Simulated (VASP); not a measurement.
# GaAs (F-43m) in VASP: a series of runs

Runs on GaAs. Level: PBEsol. Tasks: single point.

Everything below comes from runs of VASP 6.6.1. Logs are shortened: lines on timing, memory, paths and dates and some standing lists are left out, and cuts for length are marked.

## (1) The cell of the first run

Symmetry: F-43m, No. 216, cubic system. The conventional cell has a = 5.659 Å, b = 5.659 Å, c = 5.659 Å, α = 90.00°, β = 90.00°, γ = 90.00°. Ga (site symmetry -43m) has 4 As at 2.45 Å within 3.2 Å. As (site symmetry -43m) has 4 Ga at 2.45 Å within 3.2 Å.

## (2) Single point, PBEsol

INCAR reads:

```
PREC     = Accurate       # precision mode
ENCUT    = 500            # plane-wave cutoff, eV
EDIFF    = 1E-6           # SCF threshold, eV
ISMEAR   = 0              # smearing method
SIGMA    = 0.02           # smearing width, eV
LREAL    = False          # projectors in reciprocal space
LASPH    = True           # aspherical terms in the spheres
NELM     = 120            # most SCF steps
ALGO     = Normal         # electronic algorithm
ISIF     = 2              # what is computed and relaxed
LWAVE    = False          # write WAVECAR
LCHARG   = False          # write CHGCAR
GGA      = PS             # functional
NBANDS   = 16             # bands
GGA_COMPAT= False
```

KPOINTS reads:

```
Automatic mesh
0
Gamma
  10 10 10
```

POSCAR reads:

```
GaAs
1.0
    0.0000000000      2.8295492854      2.8295492854
    2.8295492854      0.0000000000      2.8295492854
    2.8295492854      2.8295492854      0.0000000000
Ga As
1 1
Direct
    0.0000000000      0.0000000000      0.0000000000
    0.2500000000      0.2500000000      0.2500000000
```

Potentials or basis: VASP PAW PBE potentials, release 64 (Ga_d, As).

On the command line:

```console
$ cat potpaw_PBE.64/Ga_d/POTCAR potpaw_PBE.64/As/POTCAR > POTCAR
$ mpirun -np 1 vasp_std > vasp.out
```

OUTCAR:

```text
PREC = Accurate
   ENCUT = 500
   EDIFF = 1E-6
   ISMEAR = 0
   LREAL = False
   LASPH = True
   NELM = 120
   ISIF = 2
   GGA = PS

 ion  position               nearest neighbor table
   1  0.000  0.000  0.000-   2 2.45   2 2.45   2 2.45   2 2.45
   2  0.250  0.250  0.250-   1 2.45   1 2.45   1 2.45   1 2.45

  LATTYP: Found a face centered cubic cell.
 ALAT       =     5.6590985708

  Lattice vectors:

 A1 = (   0.0000000000,   2.8295492854,   2.8295492854)
 A2 = (   2.8295492854,   0.0000000000,   2.8295492854)
 A3 = (   2.8295492854,   2.8295492854,   0.0000000000)

Analysis of symmetry for initial positions (statically):
=====================================================================
 Subroutine PRICEL returns:
 Original cell was already a primitive cell.

 Routine SETGRP: Setting up the symmetry group for a
 face centered cubic supercell.

 Subroutine GETGRP returns: Found 24 space group operations
 (whereof 24 operations were pure point group operations)
 out of a pool of 48 trial point group operations.

The static configuration has the point symmetry T_d .

Analysis of symmetry for dynamics (positions and initial velocities):
=====================================================================
 Subroutine PRICEL returns:
 Original cell was already a primitive cell.

 Routine SETGRP: Setting up the symmetry group for a
 face centered cubic supercell.

 Subroutine GETGRP returns: Found 24 space group operations
 (whereof 24 operations were pure point group operations)
 out of a pool of 48 trial point group operations.

The dynamic configuration has the point symmetry T_d .

 Subroutine INISYM returns: Found 24 space group operations
 (whereof 24 operations are pure point group operations),
 and found     1 'primitive' translations

----------------------------------------------------------------------------------------

                                     Primitive cell

  volume of cell :      45.3087

  direct lattice vectors                    reciprocal lattice vectors
     0.000000000  2.829549285  2.829549285    -0.176706588  0.176706588  0.176706588
     2.829549285  0.000000000  2.829549285     0.176706588 -0.176706588  0.176706588
     2.829549285  2.829549285  0.000000000     0.176706588  0.176706588 -0.176706588

  length of vectors
     4.001586975  4.001586975  4.001586975     0.306064789  0.306064789  0.306064789

  position of ions in fractional coordinates (direct lattice)
     0.000000000  0.000000000  0.000000000
     0.250000000  0.250000000  0.250000000

  ion indices of the primitive-cell ions
   primitive index   ion index
                 1           1
                 2           2

----------------------------------------------------------------------------------------

 KPOINTS: Automatic mesh

Automatic generation of k-mesh.
 Grid dimensions read from file:
 generate k-points for:   10   10   10

 Generating k-lattice:

  Cartesian coordinates                     Fractional coordinates (reciprocal lattice)
    -0.017670659  0.017670659  0.017670659     0.100000000  0.000000000  0.000000000
     0.017670659 -0.017670659  0.017670659     0.000000000  0.100000000  0.000000000
     0.017670659  0.017670659 -0.017670659     0.000000000  0.000000000  0.100000000

  Length of vectors
     0.030606479  0.030606479  0.030606479

  Shift w.r.t. Gamma in fractional coordinates (k-lattice)
     0.000000000  0.000000000  0.000000000

 Subroutine IBZKPT returns following result:
 ===========================================

 Found     47 irreducible k-points:

 Following reciprocal coordinates:
            Coordinates               Weight
  0.000000  0.000000  0.000000      1.000000
  0.100000  0.000000  0.000000      8.000000
  0.200000  0.000000  0.000000      8.000000
  0.300000  0.000000  0.000000      8.000000
  0.400000  0.000000  0.000000      8.000000
  0.500000  0.000000  0.000000      4.000000
[... 16 lines left out ...]
  0.300000  0.300000  0.000000      6.000000
  0.400000  0.300000  0.000000     24.000000
 [... further k-points ...]
   k-points           NKPTS =     47   k-points in BZ     NKDIM =     47   number of bands    NBANDS=     16
   number of dos      NEDOS =    301   number of ions     NIONS =      2
   total plane-waves  NPLWV =  27000
   dimension x,y,z NGX =    30 NGY =   30 NGZ =   30
   dimension x,y,z NGXF=    60 NGYF=   60 NGZF=   60
   ions per type =               1   1
   NGX,Y,Z   is equivalent  to a cutoff of  12.46, 12.46, 12.46 a.u.
   NGXF,Y,Z  is equivalent  to a cutoff of  24.93, 24.93, 24.93 a.u.
 SYSTEM =  unknown system
   PREC   = accura    normal or accurate (medium, high low for compatibility)
   ISTART =      0    job   : 0-new  1-cont  2-samecut
   ICHARG =      2    charge: 1-file 2-atom 10-const
   ISPIN  =      1    spin polarized calculation?
   LNONCOLLINEAR =      F non collinear calculations
   LSORBIT =      F    spin-orbit coupling
   LASPH  =      T    aspherical Exc in radial PAW
   ENCUT  =  500.0 eV  36.75 Ry    6.06 a.u.   7.30  7.30  7.30*2*pi/ulx,y,z
   NELM   =    120;   NELMIN=  2; NELMDL= -5     # of ELM steps
   EDIFF  = 0.1E-05   stopping-criterion for ELM
   LREAL  =      F    real-space projection
   EDIFFG = 0.1E-04   stopping-criterion for IOM
   NSW    =      0    number of steps for IOM
   IBRION =     -1    ionic relax: 0-MD 1-quasi-New 2-CG
   NFREE  =      0    steps in history (QN), initial steepest desc. (CG)
   ISIF   =      2    stress and relaxation
   ISYM   =      2    0-nonsym 1-usesym 2-fastsym
   POTIM  = 0.5000    time-step for ionic-motion
   TEBEG  =    0.0;   TEEND  =   0.0 temperature during run
   PSTRESS=    0.0 pullay stress
   NELECT =      18.0000    total number of electrons
   NUPDOWN=      -1.0000    fix difference up-down
   EMIN   =  10.00;   EMAX   =-10.00  energy-range for DOS
   EFERMI =   0.00;   METHOD = LEGACY
   ISMEAR =     0;   SIGMA  =   0.02  broadening in eV -4-tet -1-fermi 0-gaus
   EFERMI_NEDOS =   21; number of points for ismear=-14 and -15
   IALGO  =     38    algorithm
   IMIX   =      4    mixing-type and parameters
     AMIX     =   0.40;   BMIX     =  1.00
     AMIX_MAG =   1.60;   BMIX_MAG =  1.00
  volume/ion in A,a.u.               =      22.65       152.88
  Fermi-wavevector in a.u.,A,eV,Ry     =   1.203479  2.274245 19.706147  1.448361
  Thomas-Fermi vector in A             =   2.339231
   LORBIT       =      0    0 simple, 1 ext, 2 COOP (PROOUT), +10 PAW based schemes
   GGA     = PS    functional components
   LHFCALC =     F    Hartree Fock is set to
   AEXX    =    0.0000 exact exchange contribution
   IVDW    =     0    specifies the selected vdW correction
   LEPSILON=     F    determine dielectric tensor
   LRPA    =     F    only Hartree local field effects (RPA)
 non-spin polarized calculation
 Gauss-broadening in eV      SIGMA  =   0.02
  energy-cutoff  :      500.00
  volume of cell :       45.31
 maximum number of plane-waves:      1179
 NGX is ok and might be reduce to    30

 number of electron      17.9999993 magnetization

 Free energy of the ion-electron system (eV)
  ---------------------------------------------------
  ext. energy  EPLUGINS =         0.00000000
  ---------------------------------------------------
  free energy    TOTEN  =        -9.09144593 eV

  energy without entropy =       -9.09144593  energy(sigma->0) =       -9.09144593

 E-fermi :   3.8714     XC(G=0):  -9.7603

 val. band max:        3.7770768372   @ k =   0.0000   0.0000   0.0000
 cond. band min:       4.2117154929   @ k =   0.0000   0.0000   0.0000
 fundamental gap:      0.4346386556
 Fermi energy:         3.8714389914

 k-point     1 :       0.0000    0.0000    0.0000
  band No.  band energies     occupation
      1     -10.9918      2.00000
      2     -10.9918      2.00000
      3     -10.9918      2.00000
      4     -10.9124      2.00000
      5     -10.9124      2.00000
      6      -8.9546      2.00000
[... 8 lines left out ...]
     15      13.8795      0.00000
     16      13.8795      0.00000

 k-point     2 :       0.1000    0.0000    0.0000
  band No.  band energies     occupation
      1     -11.0009      2.00000
      2     -10.9895      2.00000
      3     -10.9895      2.00000
      4     -10.9126      2.00000
      5     -10.9126      2.00000
      6      -8.8369      2.00000
[... 8 lines left out ...]
     15      13.1761      0.00000
     16      13.1761      0.00000

 k-point     3 :       0.2000    0.0000    0.0000
  band No.  band energies     occupation
      1     -11.0229      2.00000
      2     -10.9838      2.00000
      3     -10.9838      2.00000
      4     -10.9125      2.00000
      5     -10.9125      2.00000
      6      -8.4987      2.00000
[... 8 lines left out ...]
     15      12.6739      0.00000
     16      12.6739      0.00000

 k-point     4 :       0.3000    0.0000    0.0000
  band No.  band energies     occupation
      1     -11.0475      2.00000
      2     -10.9777      2.00000
      3     -10.9777      2.00000
      4     -10.9115      2.00000
      5     -10.9115      2.00000
      6      -7.9921      2.00000
[... 8 lines left out ...]
     15      13.0495      0.00000
     16      13.0495      0.00000
[... 324 lines left out ...]
 k-point    22 :      -0.2000    0.2000    0.0000
  band No.  band energies     occupation
      1     -11.0542      2.00000
      2     -10.9742      2.00000
      3     -10.9725      2.00000
      4     -10.9155      2.00000
      5     -10.9105      2.00000
      6      -7.8179      2.00000
[... 8 lines left out ...]
     15      14.2621      0.00000
     16      15.0070      0.00000

 k-point    23 :       0.3000    0.3000    0.0000
  band No.  band energies     occupation
      1     -11.0720      2.00000
      2     -10.9602      2.00000
      3     -10.9602      2.00000
      4     -10.9284      2.00000
      5     -10.9041      2.00000
      6      -7.6569      2.00000
[... 8 lines left out ...]
     15      15.3155      0.00000
     16      16.0795      0.00000

 k-point    24 :       0.4000    0.3000    0.0000
  band No.  band energies     occupation
      1     -11.0843      2.00000
      2     -10.9557      2.00000
      3     -10.9542      2.00000
      4     -10.9303      2.00000
      5     -10.9029      2.00000
      6      -7.2166      2.00000
[... 8 lines left out ...]
     15      16.0143      0.00000
     16      16.4812      0.00000

 [... further k-points ...]

------------------------ aborting loop because EDIFF is reached ----------------------------------------

  FORCE on cell =-STRESS in cart. coord.  units (eV):
  Direction    XX          YY          ZZ          XY          YZ          ZX
  --------------------------------------------------------------------------------------
  -------------------------------------------------------------------------------------
  Total        0.0422451      0.0422451      0.0422451      0.0000000      0.0000000     -0.0000000
  in kB        1.4938435      1.4938435      1.4938435      0.0000000      0.0000000     -0.0000000
  external PRESSURE =       1.4938435 kB  Pullay stress =       0.0000000 kB

 VOLUME and BASIS-vectors are now :
 -----------------------------------------------------------------------------
  energy-cutoff  :      500.00
  volume of cell :       45.31
      direct lattice vectors                 reciprocal lattice vectors
     0.000000000  2.829549285  2.829549285    -0.176706588  0.176706588  0.176706588
     2.829549285  0.000000000  2.829549285     0.176706588 -0.176706588  0.176706588
     2.829549285  2.829549285  0.000000000     0.176706588  0.176706588 -0.176706588

 POSITION                                       TOTAL-FORCE (eV/Angst)
 -----------------------------------------------------------------------------------
      0.00000      0.00000      0.00000        -0.000000     -0.000000     -0.000000
      1.41477      1.41477      1.41477         0.000000      0.000000      0.000000
 -----------------------------------------------------------------------------------
    total drift:                               -0.000000     -0.000000      0.000000

  FREE ENERGIE OF THE ION-ELECTRON SYSTEM (eV)
  ---------------------------------------------------
  free  energy   TOTEN  =        -9.0914459299 eV

  energy  without entropy=       -9.0914459299  energy(sigma->0) =       -9.09144593
```

It took 21 s on 1 thread of Intel Xeon Platinum 8488C (Sapphire Rapids), shared host; peak memory 0.18 GiB.

Results:

* Free energy: -9.0914 eV
* Pressure: 0.1 GPa
* Band gap on the k mesh: 0.43 eV

Caveat: semilocal functionals underestimate gaps, and a narrow one can read as zero; the PAW data sets were made with another functional, which shifts forces and pressure a little.

## (3) Single point, PBEsol

INCAR reads:

```
SYSTEM = GaAs
  PREC = Accurate
  ENCUT = 500
  EDIFF = 1E-6
  ISMEAR = 0
  SIGMA = 0.01
  LREAL = .False.
  LASPH = .True.
  NELM = 120
  ALGO = Normal
  ISIF = 2
  LWAVE = .False.
  LCHARG = .False.
  GGA = PS
  NBANDS = 16
  GGA_COMPAT = .False.
```

KPOINTS reads:

```
Automatic mesh
0
Gamma
  10 10 10
  0 0 0
```

POSCAR is that of step 2.

Potentials or basis: VASP PAW PBE potentials, release 64 (Ga_d, As).

On the command line:

```console
$ cat potpaw_PBE.64/Ga_d/POTCAR potpaw_PBE.64/As/POTCAR > POTCAR
$ mpirun -np 1 vasp_std > vasp.out
```

Run time: 21 s. Hardware: 1 thread of Intel Xeon Platinum 8488C (Sapphire Rapids), shared host; peak memory 0.18 GiB.

It converged, with:

```
Free energy            : -9.0914 eV
Pressure               : 0.1 GPa
Band gap on the k mesh : 0.43 eV
```

Levels at points of the mesh, in eV from the valence-band top:
```tsv
k point	band 6	band 7	band 8	band 9	band 10	band 11	band 12	band 13
(0.00, 0.00, 0.00)	-12.73	0.00	0.00	0.00	0.43	3.69	3.69	3.69
(0.50, 0.00, 0.00)	-10.96	-6.67	-1.14	-1.14	0.92	4.58	4.58	7.58
(0.50, 0.50, 0.00)	-10.22	-6.84	-2.69	-2.69	1.36	1.57	10.11	10.11
```

Caveat: semilocal functionals underestimate gaps, and a narrow one can read as zero; the PAW data sets were made with another functional, which shifts forces and pressure a little.
